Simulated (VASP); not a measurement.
Input of a VASP 6.6.1 run:

Contents of INCAR:

```
  PREC = Accurate
  ENCUT = 500
  EDIFF = 1E-6
  ISMEAR = -1
  SIGMA = 0.1
  LREAL = F
  LASPH = T
  NELM = 120
  ALGO = Normal
  ISIF = 2
  LWAVE = F
  LCHARG = F
  GGA = B5
  ALDAX = 1.0
  AGGAX = 1.0
  AGGAC = 1.0
  ALDAC = 0.0
  NBANDS = 20
  GGA_COMPAT = F
```

File KPOINTS:

```
regular mesh
0
Gamma
  13 13 10
```

File POSCAR:

```
Ga
1.0
    1.4661404383     -4.2378397554      0.0230835610
    1.4661404383      4.2378397554      0.0230835610
   -0.0689309850      0.0000000000      3.6642411238
Ga
2
Direct
    0.8674099441      0.1325900559      0.2500000000
    0.1325900559      0.8674099441      0.7500000000
```

Potentials or basis: VASP PAW PBE potentials, release 64 (Ga_d).

Launch:

```sh
$ cat potpaw_PBE.64/Ga_d/POTCAR > POTCAR
$ mpirun -np 1 vasp_std > vasp.out
```

**Question.** Estimate the band gap on the k mesh.

**Answer.** Zero (bands 13 and 14 overlap by 6.48 eV).

**Question.** Predict the pressure.

**Answer.** -1.1 GPa.

**Question.** Estimate the largest force.

**Answer.** 0.021 eV/Å.

Stress tensor (GPa, compression positive):
```
-0.97  0.00  0.01
 0.00 -1.12  0.00
 0.01  0.00 -1.17
```

Caveat: the PAW data sets were made with another functional, which shifts forces and pressure a little.

The BLYP single point behind this (2 atoms in its input) needed 11 min of wall time on one MPI rank of virtual AMD Turin. The host was shared with other jobs.
